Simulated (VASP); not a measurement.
# CdTe2Pb3 (P4/mmm) in VASP: single point with PBE

Aim: the single point of CdTe2Pb3 with PBE.

Everything below comes from runs of VASP 6.6.1. Logs are shortened: lines on timing, memory, paths and dates and some standing lists are left out, and cuts for length are marked.

### 1 The cell of the first run

It takes space group P4/mmm (No. 123, tetragonal). Conventional cell: a = 6.180 Å, b = 6.180 Å, c = 11.429 Å, α = 90.00°, β = 90.00°, γ = 90.00°. Within 3.5 Å of Cd (site symmetry 4/mmm) lie 2 Te at 2.68 Å. Within 3.5 Å of Te (site symmetry 4mm) lie 1 Cd at 2.68 Å and 1 Pb at 3.04 Å. Within 4.1 Å of Pb (site symmetry mmm) lie 2 Pb at 3.09 Å. Pb (site symmetry 4/mmm) has 2 Te at 3.04 Å and 4 Pb at 3.09 Å within 4.0 Å.

The cell was generated, and may not be a known phase.

### 2 Single point, PBE

Contents of INCAR:

```
PREC = Accurate
ENCUT = 500
EDIFF = 1E-6
ISMEAR = 0
SIGMA = 0.2
LREAL = False
LASPH = True
NELM = 120
ALGO = Normal
ISIF = 2
LWAVE = False
LCHARG = False
GGA = PE
NBANDS = 42
GGA_COMPAT = False
```

Contents of KPOINTS:

```
Automatic mesh
0
Gamma
  3 3 2
```

Contents of POSCAR:

```
CdTe2Pb3
1.0
    6.1796750954      0.0000000000      0.0000000000
    0.0000000000      6.1796750954      0.0000000000
    0.0000000000      0.0000000000     11.4286315414
Cd Te Pb
1 2 3
Direct
    0.0000000000      0.0000000000      0.5000000000
    0.0000000000      0.0000000000      0.7341958684
    0.0000000000      0.0000000000      0.2658041316
    0.0000000000      0.5000000000      0.0000000000
    0.5000000000      0.0000000000      0.0000000000
    0.0000000000      0.0000000000      0.0000000000
```

Potentials or basis: VASP PAW PBE potentials, release 64 (Cd, Te, Pb_d).

On the command line:

```bash
$ cat potpaw_PBE.64/Cd/POTCAR potpaw_PBE.64/Te/POTCAR potpaw_PBE.64/Pb_d/POTCAR > POTCAR
$ mpirun -np 1 vasp_std > vasp.out
```

OUTCAR:

```text
PREC = Accurate
   ENCUT = 500
   EDIFF = 1E-6
   ISMEAR = 0
   LREAL = False
   LASPH = True
   NELM = 120
   ISIF = 2
   GGA = PE

 ion  position               nearest neighbor table
   1  0.000  0.000  0.500-   2 2.68   3 2.68
   2  0.000  0.000  0.734-   1 2.68   6 3.04
   3  0.000  0.000  0.266-   1 2.68   6 3.04
   4  0.000  0.500  0.000-   6 3.09   6 3.09
   5  0.500  0.000  0.000-   6 3.09   6 3.09
   6  0.000  0.000  0.000-   2 3.04   3 3.04   4 3.09   5 3.09   4 3.09   5 3.09

  LATTYP: Found a simple tetragonal cell.
 ALAT       =     6.1796750954
 C/A-ratio  =     1.8493903587

  Lattice vectors:

 A1 = (   6.1796750954,   0.0000000000,   0.0000000000)
 A2 = (   0.0000000000,   6.1796750954,   0.0000000000)
 A3 = (   0.0000000000,   0.0000000000,  11.4286315414)

Analysis of symmetry for initial positions (statically):
=====================================================================
 Subroutine PRICEL returns:
 Original cell was already a primitive cell.

 Routine SETGRP: Setting up the symmetry group for a
 simple tetragonal supercell.

 Subroutine GETGRP returns: Found 16 space group operations
 (whereof 16 operations were pure point group operations)
 out of a pool of 16 trial point group operations.

The static configuration has the point symmetry D_4h.

Analysis of symmetry for dynamics (positions and initial velocities):
=====================================================================
 Subroutine PRICEL returns:
 Original cell was already a primitive cell.

 Routine SETGRP: Setting up the symmetry group for a
 simple tetragonal supercell.

 Subroutine GETGRP returns: Found 16 space group operations
 (whereof 16 operations were pure point group operations)
 out of a pool of 16 trial point group operations.

The dynamic configuration has the point symmetry D_4h.

 Subroutine INISYM returns: Found 16 space group operations
 (whereof 16 operations are pure point group operations),
 and found     1 'primitive' translations

----------------------------------------------------------------------------------------

                                     Primitive cell

  volume of cell :     436.4410

  direct lattice vectors                    reciprocal lattice vectors
     6.179675095  0.000000000  0.000000000     0.161820805  0.000000000  0.000000000
[... 76 lines left out ...]
   LREAL  =      F    real-space projection
   EDIFFG = 0.1E-04   stopping-criterion for IOM
   NSW    =      0    number of steps for IOM
   IBRION =     -1    ionic relax: 0-MD 1-quasi-New 2-CG
   NFREE  =      0    steps in history (QN), initial steepest desc. (CG)
   ISIF   =      2    stress and relaxation
   ISYM   =      2    0-nonsym 1-usesym 2-fastsym
   POTIM  = 0.5000    time-step for ionic-motion
   TEBEG  =    0.0;   TEEND  =   0.0 temperature during run
   PSTRESS=    0.0 pullay stress
   NELECT =      66.0000    total number of electrons
   NUPDOWN=      -1.0000    fix difference up-down
   EMIN   =  10.00;   EMAX   =-10.00  energy-range for DOS
   EFERMI =   0.00;   METHOD = LEGACY
   ISMEAR =     0;   SIGMA  =   0.20  broadening in eV -4-tet -1-fermi 0-gaus
   EFERMI_NEDOS =   21; number of points for ismear=-14 and -15
   IALGO  =     38    algorithm
   IMIX   =      4    mixing-type and parameters
     AMIX     =   0.40;   BMIX     =  1.00
     AMIX_MAG =   1.60;   BMIX_MAG =  1.00
  volume/ion in A,a.u.               =      72.74       490.87
  Fermi-wavevector in a.u.,A,eV,Ry     =   0.872196  1.648212 10.350314  0.760727
  Thomas-Fermi vector in A             =   1.991412
   LORBIT       =      0    0 simple, 1 ext, 2 COOP (PROOUT), +10 PAW based schemes
   GGA     = PE    functional components
   LHFCALC =     F    Hartree Fock is set to
   AEXX    =    0.0000 exact exchange contribution
   IVDW    =     0    specifies the selected vdW correction
   LEPSILON=     F    determine dielectric tensor
   LRPA    =     F    only Hartree local field effects (RPA)
 non-spin polarized calculation
 Gauss-broadening in eV      SIGMA  =   0.20
  energy-cutoff  :      500.00
  volume of cell :      436.44
 maximum number of plane-waves:     11108
 NGX is ok and might be reduce to    48

 number of electron      65.9999978 magnetization

 Free energy of the ion-electron system (eV)
  ---------------------------------------------------
  ext. energy  EPLUGINS =         0.00000000
  ---------------------------------------------------
  free energy    TOTEN  =       -14.42670902 eV

  energy without entropy =      -14.33240554  energy(sigma->0) =      -14.37955728

 E-fermi :  -0.2464     XC(G=0):  -5.6467

 val. band max:       -0.3382609209   @ k =   0.3333   0.3333   0.0000
 cond. band min:      -0.1680589568   @ k =   0.3333   0.3333   0.5000
 fundamental gap:      0.1702019641
 Fermi energy:        -0.2464356279

 k-point     1 :       0.0000    0.0000    0.0000
  band No.  band energies     occupation
      1     -17.9726      2.00000
      2     -17.8813      2.00000
      3     -17.7709      2.00000
      4     -17.7709      2.00000
      5     -17.7589      2.00000
      6     -17.7562      2.00000
[... 259 lines left out ...]
     41       3.8916      0.00000
     42       3.9824      0.00000

------------------------ aborting loop because EDIFF is reached ----------------------------------------

  FORCE on cell =-STRESS in cart. coord.  units (eV):
  Direction    XX          YY          ZZ          XY          YZ          ZX
  --------------------------------------------------------------------------------------
  -------------------------------------------------------------------------------------
  Total       -0.0226391     -0.0226391      0.0573647      0.0000000     -0.0000000      0.0000000
  in kB       -0.0831082     -0.0831082      0.2105860      0.0000000     -0.0000000      0.0000000
  external PRESSURE =       0.0147899 kB  Pullay stress =       0.0000000 kB

 VOLUME and BASIS-vectors are now :
 -----------------------------------------------------------------------------
  energy-cutoff  :      500.00
  volume of cell :      436.44
      direct lattice vectors                 reciprocal lattice vectors
     6.179675095  0.000000000  0.000000000     0.161820805  0.000000000  0.000000000
     0.000000000  6.179675095  0.000000000     0.000000000  0.161820805  0.000000000
     0.000000000  0.000000000 11.428631541     0.000000000  0.000000000  0.087499540

 POSITION                                       TOTAL-FORCE (eV/Angst)
 -----------------------------------------------------------------------------------
      0.00000      0.00000      5.71432         0.000000     -0.000000      0.000000
      0.00000      0.00000      8.39085        -0.000000      0.000000      0.048655
      0.00000      0.00000      3.03778        -0.000000      0.000000     -0.048655
      0.00000      3.08984      0.00000         0.000000     -0.000000      0.000000
      3.08984      0.00000      0.00000         0.000000     -0.000000      0.000000
      0.00000      0.00000      0.00000         0.000000     -0.000000      0.000000
 -----------------------------------------------------------------------------------
    total drift:                                0.000000      0.000000      0.000000

  FREE ENERGIE OF THE ION-ELECTRON SYSTEM (eV)
  ---------------------------------------------------
  free  energy   TOTEN  =       -14.4267090152 eV

  energy  without entropy=      -14.3324055428  energy(sigma->0) =      -14.37955728
```

OSZICAR:

```text
N       E                     dE             d eps       ncg     rms          rms(c)
DAV:   1     0.599960624042E+03    0.59996E+03   -0.26658E+04   512   0.128E+03
DAV:   2     0.432274066486E+02   -0.55673E+03   -0.54258E+03   540   0.362E+02
DAV:   3    -0.131934617683E+02   -0.56421E+02   -0.55245E+02   624   0.143E+02
DAV:   4    -0.157849704762E+02   -0.25915E+01   -0.25834E+01   664   0.372E+01
DAV:   5    -0.158561565321E+02   -0.71186E-01   -0.71176E-01   734   0.517E+00    0.636E+00
DAV:   6    -0.144767399756E+02    0.13794E+01   -0.18235E+00   590   0.112E+01    0.465E+00
DAV:   7    -0.144304634177E+02    0.46277E-01   -0.79755E-01   642   0.468E+00    0.184E+00
DAV:   8    -0.144312724612E+02   -0.80904E-03   -0.10859E-01   608   0.297E+00    0.113E+00
DAV:   9    -0.144279736181E+02    0.32988E-02   -0.36930E-02   592   0.123E+00    0.338E-01
DAV:  10    -0.144253230829E+02    0.26505E-02   -0.58579E-03   610   0.616E-01    0.139E-01
DAV:  11    -0.144263798887E+02   -0.10568E-02   -0.41236E-03   560   0.298E-01    0.896E-02
DAV:  12    -0.144265155897E+02   -0.13570E-03   -0.69506E-04   558   0.178E-01    0.561E-02
DAV:  13    -0.144267061786E+02   -0.19059E-03   -0.26378E-04   544   0.930E-02    0.195E-02
DAV:  14    -0.144267052701E+02    0.90850E-06   -0.25555E-05   622   0.359E-02    0.119E-02
DAV:  15    -0.144267086151E+02   -0.33450E-05   -0.46788E-06   482   0.127E-02    0.706E-03
DAV:  16    -0.144267090152E+02   -0.40011E-06   -0.39086E-06   396   0.846E-03
   1 F= -.14426709E+02 E0= -.14379557E+02  d E =-.943035E-01
```

stdout:

```text
POSCAR found type information on POSCAR CdTePb
 POSCAR found :  3 types and       6 ions
 scaLAPACK will be used
 LDA part: xc-table for (Slater+PW92), standard interpolation
 POSCAR, INCAR and KPOINTS ok, starting setup
 FFT: planning ... GRIDC
 FFT: planning ... GRID_SOFT
 FFT: planning ... GRID
 WAVECAR not read
 entering main loop
```

It took 2.9 min on 1 thread of Intel Xeon (Emerald Rapids), shared host; peak memory 0.5 GiB.

What came out:

- Free energy: -14.4267 eV
- Pressure: 0.0 GPa
- Largest force: 0.049 eV/Å
- Band gap on the k mesh: zero (bands 33 and 34 overlap by 0.31 eV)

Forces in eV/Å, atoms in the order of the input:
```
Cd   0.000  0.000  0.000
Te   0.000  0.000  0.049
Te   0.000  0.000 -0.049
Pb   0.000  0.000  0.000
Pb   0.000  0.000  0.000
Pb   0.000  0.000  0.000
```

Caveat: semilocal functionals underestimate gaps, and a narrow one can read as zero; spin-orbit coupling is left out, which moves the levels of the heavy elements.

The gap in the log of VASP goes by the Fermi energy; the results here count the filled bands.